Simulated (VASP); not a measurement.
# MgSi32C32 (a cell with a defect) in VASP: single point with PBEsol

Aim: the single point of MgSi32C32 (a cell with a defect) with PBEsol.

Everything below comes from runs of VASP 6.6.1. Logs are shortened: lines on timing, memory, paths and dates and some standing lists are left out, and cuts for length are marked.

## (1) The cell of the first run

The cell holds a defect, 65 atoms: a = 8.714 Å, b = 8.714 Å, c = 8.714 Å, α = 90.00°, β = 90.00°, γ = 90.00°.

## (2) Single point, PBEsol

File INCAR:

```
SYSTEM = MgSi32C32
ALGO = Normal
EDIFF = 1E-6
ENCUT = 520
GGA = PS
GGA_COMPAT = .False.
ISIF = 2
ISMEAR = -1
LASPH = .True.
LCHARG = .False.
LREAL = Auto
LWAVE = .False.
NBANDS = 167
NELECT = 256.0
NELM = 120
PREC = Accurate
SIGMA = 0.05
```

File KPOINTS:

```
k-points
0
Gamma
  1 1 1
  0 0 0
```

File POSCAR:

```
MgSi32C32
1.0
    8.7137060000      0.0000000000      0.0000000000
    0.0000000000      8.7137060000      0.0000000000
    0.0000000000      0.0000000000      8.7137060000
Si C Mg
32 32 1
Direct
    0.9999950000      0.9998520000      0.0003410000
    0.9997940000      0.9996430000      0.4989590000
    0.0000840000      0.4997630000      0.0028960000
    0.9998370000      0.4995930000      0.4965540000
    0.4999150000      0.9999300000      0.0028960000
    0.4997340000      0.9996970000      0.4965540000
    0.5002730000      0.5001480000      0.0195610000
    0.4995260000      0.4993960000      0.4800950000
    0.2489790000      0.2488370000      0.0005460000
    0.2465770000      0.2464390000      0.4963670000
    0.2469460000      0.7527620000      0.0026870000
    0.2489780000      0.7506140000      0.4987660000
    0.7529110000      0.2467950000      0.0026990000
    0.7507590000      0.2488330000      0.4987640000
    0.7511720000      0.7510270000      0.0009580000
    0.7528940000      0.7527560000      0.4967400000
    0.2491620000      0.9996490000      0.2495850000
    0.2467670000      0.9996970000      0.7495220000
    0.2467640000      0.4995890000      0.2496330000
    0.2302920000      0.4993960000      0.7492980000
    0.7505560000      0.9998390000      0.2497850000
    0.7531070000      0.9999310000      0.7497010000
    0.7531070000      0.4997630000      0.2498770000
    0.7697620000      0.5001490000      0.7500480000
    0.9997940000      0.2490130000      0.2495850000
    0.9998410000      0.2466210000      0.7495220000
    0.9999920000      0.7504040000      0.2497830000
    0.0000800000      0.7529630000      0.7497010000
    0.4997390000      0.2466160000      0.2496380000
    0.4995210000      0.2301300000      0.7492960000
    0.4999030000      0.7529620000      0.2498710000
    0.5002740000      0.7695980000      0.7500460000
    0.1249960000      0.1248490000      0.1250550000
    0.1244780000      0.1243310000      0.6246260000
    0.1247590000      0.6252300000      0.1254170000
    0.1213590000      0.6271120000      0.6226160000
    0.6253820000      0.1246000000      0.1254270000
    0.6272560000      0.1212130000      0.6226180000
    0.6276860000      0.6275420000      0.1288540000
    0.6287470000      0.6286100000      0.6214240000
    0.3729420000      0.3727970000      0.1285870000
    0.3708990000      0.3707640000      0.6206800000
    0.3750170000      0.8754930000      0.1254280000
    0.3729400000      0.8786460000      0.6227270000
    0.8756500000      0.3748680000      0.1254400000
    0.8787950000      0.3727980000      0.6227260000
    0.8755110000      0.8753550000      0.1252940000
    0.8756360000      0.8754900000      0.6248070000
    0.3748340000      0.1243310000      0.3742690000
    0.3728350000      0.1212150000      0.8770410000
    0.3728290000      0.6271060000      0.3711580000
    0.3716170000      0.6286270000      0.8785410000
    0.8752680000      0.1248400000      0.3747850000
    0.8756370000      0.1246050000      0.8751660000
    0.8756250000      0.6252300000      0.3745500000
    0.8790590000      0.6275370000      0.8774710000
    0.1244730000      0.3746940000      0.3742670000
    0.1213690000      0.3726930000      0.8770330000
    0.1249920000      0.8751160000      0.3747830000
    0.1247580000      0.8754840000      0.8751580000
    0.6272490000      0.3726900000      0.3711630000
    0.6287950000      0.3714610000      0.8785700000
    0.6253690000      0.8754780000      0.3745490000
    0.6276760000      0.8789020000      0.8774680000
    0.5000380000      0.4998030000      0.7498760000
```

Potentials or basis: VASP PAW PBE potentials, release 64 (Si, C, Mg).

Command:

```bash
> cat potpaw_PBE.64/Si/POTCAR potpaw_PBE.64/C/POTCAR potpaw_PBE.64/Mg/POTCAR > POTCAR
> mpirun -np 1 vasp_gam > vasp.out
```

OUTCAR:

```text
SYSTEM = MgSi32C32
   EDIFF = 1E-6
   ENCUT = 520
   GGA = PS
   ISIF = 2
   ISMEAR = -1
   LASPH = .True.
   LREAL = Auto
   NELECT = 256.0
   NELM = 120
   PREC = Accurate

 ion  position               nearest neighbor table
   1  1.000  1.000  0.000-  47 1.88  54 1.88  60 1.88  33 1.89  13 3.04  11 3.04  22 3.07  28 3.07
                            26 3.07  18 3.07  15 3.07   9 3.07  25 3.07  17 3.07  21 3.07  27 3.07
   2  1.000  1.000  0.499-  53 1.88  59 1.88  48 1.88  34 1.89  10 3.04  16 3.04  28 3.06  22 3.07
                            18 3.07  26 3.07  12 3.07  14 3.07  21 3.07  27 3.07  17 3.07  25 3.07
   3  0.000  0.500  0.003-  45 1.87  35 1.87  58 1.88  56 1.88  24 2.98  20 2.98  19 3.04  23 3.04
                            25 3.07  27 3.07   9 3.08  11 3.08  13 3.08  15 3.08  28 3.12  26 3.12
   4  1.000  0.500  0.497-  57 1.87  55 1.87  46 1.88  36 1.89  20 2.98  24 2.98  23 3.04  19 3.04
                            25 3.07  27 3.07  14 3.08  10 3.08  16 3.08  12 3.08  26 3.12  28 3.12
   5  0.500  1.000  0.003-  43 1.87  37 1.87  50 1.88  64 1.88  32 2.98  30 2.98  29 3.04  31 3.04
                            17 3.07  21 3.07   9 3.08  13 3.08  11 3.08  15 3.08  22 3.12  18 3.12
   6  0.500  1.000  0.497-  49 1.87  63 1.87  44 1.88  38 1.89  30 2.98  32 2.98  31 3.04  29 3.04
                            17 3.07  21 3.07  12 3.08  10 3.08  16 3.08  14 3.08  18 3.12  22 3.12
   7  0.500  0.500  0.020-  41 1.83  39 1.84  52 2.01  62 2.01  65 2.35  31 2.98  23 2.98  19 2.98
                            29 2.98  15 3.10   9 3.10  11 3.12  13 3.12
   8  0.500  0.499  0.480-  51 1.83  61 1.83  42 2.00  40 2.01  65 2.35  19 2.98  29 2.98  31 2.98
                            23 2.98  12 3.10  14 3.10  10 3.12  16 3.13
   9  0.249  0.249  0.001-  33 1.87  58 1.89  50 1.89  41 1.89   1 3.07  25 3.07  17 3.07   3 3.08
[... 65 lines left out ...]
  51  0.373  0.627  0.371-   8 1.83  31 1.88  12 1.89  19 1.89
  52  0.372  0.629  0.879-  11 1.88  65 1.94  32 2.00   7 2.01  20 2.01
  53  0.875  0.125  0.375-  14 1.87   2 1.88  25 1.88  21 1.89
  54  0.876  0.125  0.875-  26 1.87  13 1.87  22 1.87   1 1.88
  55  0.876  0.625  0.375-   4 1.87  16 1.87  23 1.87  27 1.88
  56  0.879  0.628  0.877-  24 1.84  28 1.88   3 1.88  15 1.89
  57  0.124  0.375  0.374-  19 1.87   4 1.87  10 1.87  25 1.89
  58  0.121  0.373  0.877-  20 1.83   3 1.88   9 1.89  26 1.89
  59  0.125  0.875  0.375-  12 1.87   2 1.88  17 1.88  27 1.89
  60  0.125  0.875  0.875-  18 1.87  11 1.87  28 1.87   1 1.88
  61  0.627  0.373  0.371-   8 1.83  23 1.88  14 1.89  29 1.89
  62  0.629  0.371  0.879-  13 1.88  65 1.94  24 2.01   7 2.01  30 2.01
  63  0.625  0.875  0.375-   6 1.87  16 1.87  31 1.87  21 1.88
  64  0.628  0.879  0.877-  32 1.84   5 1.88  22 1.88  15 1.89
  65  0.500  0.500  0.750-  62 1.94  52 1.94  40 1.94  42 1.95  30 2.35   7 2.35  24 2.35  20 2.35
                             8 2.35  32 2.35

  LATTYP: Found a simple cubic cell.
 ALAT       =     8.7137060000

  Lattice vectors:

 A1 = (   8.7137060000,   0.0000000000,   0.0000000000)
 A2 = (   0.0000000000,   8.7137060000,   0.0000000000)
[... 244 lines left out ...]
   EFERMI =   0.00;   METHOD = LEGACY
   ISMEAR =    -1;   SIGMA  =   0.05  broadening in eV -4-tet -1-fermi 0-gaus
   EFERMI_NEDOS =   21; number of points for ismear=-14 and -15
   IALGO  =     38    algorithm
   IMIX   =      4    mixing-type and parameters
     AMIX     =   0.40;   BMIX     =  1.00
     AMIX_MAG =   1.60;   BMIX_MAG =  1.00
  volume/ion in A,a.u.               =      10.18        68.69
  Fermi-wavevector in a.u.,A,eV,Ry     =   1.192940  2.254330 19.362529  1.423106
  Thomas-Fermi vector in A             =   2.328966
   LORBIT       =      0    0 simple, 1 ext, 2 COOP (PROOUT), +10 PAW based schemes
   GGA     = PS    functional components
   LHFCALC =     F    Hartree Fock is set to
   AEXX    =    0.0000 exact exchange contribution
   IVDW    =     0    specifies the selected vdW correction
   LEPSILON=     F    determine dielectric tensor
   LRPA    =     F    only Hartree local field effects (RPA)
 non-spin polarized calculation
  energy-cutoff  :      520.00
  volume of cell :      661.62
 maximum number of plane-waves:      8923
 NGX is ok and might be reduce to    70

 number of electron     255.9999991 magnetization

 Free energy of the ion-electron system (eV)
  ---------------------------------------------------
  ext. energy  EPLUGINS =         0.00000000
  ---------------------------------------------------
  free energy    TOTEN  =      -520.49932055 eV

  energy without entropy =     -520.49921728  energy(sigma->0) =     -520.49926892

 E-fermi :   8.7834     XC(G=0): -11.5283

 val. band max:        8.2427298214   @ k =   0.0000   0.0000   0.0000
 cond. band min:       9.3391404893   @ k =   0.0000   0.0000   0.0000
 fundamental gap:      1.0964106679
 Fermi energy:         8.7833972991

 k-point     1 :       0.0000    0.0000    0.0000
  band No.  band energies     occupation
      1      -7.2424      2.00000
      2      -5.6841      2.00000
      3      -5.6840      2.00000
      4      -5.6134      2.00000
      5      -5.6083      2.00000
      6      -5.6004      2.00000
[... 132 lines left out ...]
    139      12.3976      0.00000
    140      12.4157      0.00000
 [bands above 140 left out]

------------------------ aborting loop because EDIFF is reached ----------------------------------------

  FORCE on cell =-STRESS in cart. coord.  units (eV):
  Direction    XX          YY          ZZ          XY          YZ          ZX
  --------------------------------------------------------------------------------------
  -------------------------------------------------------------------------------------
  Total       -1.5652803     -1.5610830     -1.5520150     -0.5097340     -0.4984213     -0.4799441
  in kB       -3.7904781     -3.7803140     -3.7583549     -1.2343704     -1.2069755     -1.1622313
  external PRESSURE =      -3.7763823 kB  Pullay stress =       0.0000000 kB

 VOLUME and BASIS-vectors are now :
 -----------------------------------------------------------------------------
  energy-cutoff  :      520.00
  volume of cell :      661.62
      direct lattice vectors                 reciprocal lattice vectors
     8.713706000  0.000000000  0.000000000     0.114761733  0.000000000  0.000000000
     0.000000000  8.713706000  0.000000000     0.000000000  0.114761733  0.000000000
     0.000000000  0.000000000  8.713706000     0.000000000  0.000000000  0.114761733

 POSITION                                       TOTAL-FORCE (eV/Angst)
 -----------------------------------------------------------------------------------
      8.71366      8.71242      0.00297         0.036517      0.034890      0.045732
      8.71191      8.71060      4.34778         0.043741      0.043692      0.035509
      0.00073      4.35479      0.02523         0.028894      0.047332      0.041849
      8.71229      4.35331      4.32683         0.038096      0.058422      0.020978
      4.35611      8.71310      0.02523         0.046991      0.029014      0.041979
      4.35454      8.71107      4.32683         0.059052      0.035580      0.020847
[... 57 lines left out ...]
      5.46938      7.65849      7.64600        -0.108436     -0.018086     -0.115264
      4.35718      4.35514      6.53420        -0.043900     -0.031018     -0.051979
 -----------------------------------------------------------------------------------
    total drift:                                0.015276      0.009439      0.002334

  FREE ENERGIE OF THE ION-ELECTRON SYSTEM (eV)
  ---------------------------------------------------
  free  energy   TOTEN  =      -520.4993205550 eV

  energy  without entropy=     -520.4992172766  energy(sigma->0) =     -520.49926892
```

It took 4.4 min on 1 thread of Intel Xeon (Emerald Rapids), shared host; peak memory 0.66 GiB.

Results:

| Quantity | Value |
| --- | --- |
| Free energy | -520.4993 eV |
| Largest force | 0.215 eV/Å |

Forces in eV/Å, atoms in the order of the input:
```
Si   0.037  0.035  0.046
Si   0.044  0.044  0.036
Si   0.029  0.047  0.042
Si   0.038  0.058  0.021
Si   0.047  0.029  0.042
Si   0.059  0.036  0.021
Si   0.009  0.006  0.017
Si   0.050  0.048  0.009
Si   0.023  0.023  0.051
Si  -0.015 -0.015 -0.013
Si   0.020  0.069  0.068
Si   0.021  0.051  0.023
Si   0.071  0.019  0.068
Si   0.052  0.022  0.023
Si   0.043  0.043  0.042
Si   0.069  0.069  0.023
Si   0.032  0.042  0.042
Si   0.019  0.037  0.061
Si   0.019  0.061  0.038
Si   0.008  0.048  0.052
Si   0.046  0.036  0.036
Si   0.047  0.030  0.049
Si   0.047  0.048  0.029
Si   0.016  0.006  0.011
Si   0.044  0.032  0.043
Si   0.038  0.020  0.061
Si   0.036  0.046  0.036
Si   0.029  0.047  0.048
Si   0.060  0.020  0.037
Si   0.050  0.005  0.053
Si   0.049  0.047  0.030
Si   0.010  0.013  0.011
C   -0.054 -0.057 -0.017
C   -0.035 -0.035  0.000
C   -0.054 -0.079 -0.015
C   -0.048 -0.075  0.017
C   -0.080 -0.053 -0.016
C   -0.078 -0.046  0.015
C   -0.106 -0.105 -0.021
C   -0.071 -0.074  0.034
C    0.019  0.016 -0.029
C    0.123  0.121  0.128
C   -0.022 -0.037 -0.032
C    0.014 -0.028  0.024
C   -0.038 -0.020 -0.034
C   -0.030  0.015  0.023
C   -0.023 -0.020 -0.016
C   -0.042 -0.044 -0.013
C   -0.013 -0.041 -0.046
C    0.010 -0.046 -0.088
C    0.012 -0.080 -0.048
C    0.039 -0.075 -0.075
C   -0.024 -0.054 -0.059
C   -0.026 -0.048 -0.089
C   -0.022 -0.080 -0.059
C   -0.019 -0.108 -0.113
C   -0.041 -0.012 -0.045
C   -0.045  0.011 -0.087
C   -0.055 -0.023 -0.060
C   -0.055 -0.019 -0.084
C   -0.079  0.010 -0.049
C   -0.071  0.035 -0.074
C   -0.080 -0.022 -0.060
C   -0.108 -0.018 -0.115
Mg  -0.044 -0.031 -0.052
```

Caveat: the k points lie up to 0.72 Å⁻¹ apart; the cell carries a net charge on a neutralising background, which shifts energy and pressure; the cell is charged against a uniform background, so pressure and absolute levels hang on convention; the PAW data sets were made with another functional, which shifts forces and pressure a little.
